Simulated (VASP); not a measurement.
**CdS: elastic constants with r2SCAN**

CdS:

```
Cd S
1.0
     0.00000    2.66231    2.66231
     2.66231    0.00000    2.66231
     2.66231    2.66231    0.00000
Cd S
1 1
Direct
  0.00000 0.00000 0.00000
  0.50000 0.50000 0.50000
```

| Item | Value |
| --- | --- |
| Program | VASP 6.6.1 |
| Task | elastic constants |
| Functional | r2SCAN |
| Potentials or basis | VASP PAW PBE potentials, release 64 (Cd, S) |
| Cutoff | 600 eV |
| k mesh | 8 × 8 × 8 |
| Occupations | gaussian, width 0.01 eV |
| Spin | no spin polarisation |
| Dipole correction | no |
| Ions in elastic constants | relaxed |
| Further INCAR settings | ALGO = Normal; EDIFF = 1e-08; NBANDS = 16; IBRION = 6; POTIM = 0.015; NSW = 1; ISIF = 3 |

```json
{"Elastic constants C11, C12, C44": "205, 72, 38 GPa", "Voigt bulk modulus": "116 GPa", "Highest phonon frequency at Γ, LO-TO splitting left out": "185 cm⁻¹"}
```

Phonon frequencies in cm⁻¹ (negative: imaginary):
```
              q point        frequencies
(0.000, 0.000, 0.000)  0 0 0 185 185 185
```

Elastic tensor in Voigt notation (GPa, in the Cartesian axes of the cell as first typed):
```
205  72  72   0   0   0
 72 205  72   0   0   0
 72  72 205   0   0   0
  0   0   0  38   0   0
  0   0   0   0  38   0
  0   0   0   0   0  38
```

Clamped-ion elastic tensor (GPa):
```
205  72  72   0   0   0
 72 205  72   0   0   0
 72  72 205   0   0   0
  0   0   0  38   0   0
  0   0   0   0  38   0
  0   0   0   0   0  38
```

Wall time 97 min on 1 thread of Oxide Virtual Turin-like Processor, with other jobs on the host, peak memory 0.29 GiB.

Note on the elastic constants: the cell is under a pressure of 7.6 GPa, the mean of the first three numbers on OUTCAR's first "in kB" line. By the convention of its IBRION = 6 tables, VASP leaves the pressure out of the nine constants of the upper-left block (C11, C12, …, C33). The slopes of stress against strain, which give the moduli and decide stability, include it. So 7.6 GPa was added to those nine, and the others, such as C44, are unchanged. That makes C11 205 GPa in place of 198, and the Voigt bulk modulus 116 GPa in place of 109.

Caveat: the cell is under stress, which shifts elastic constants; the PAW data sets were made with another functional, which shifts forces and pressure a little.
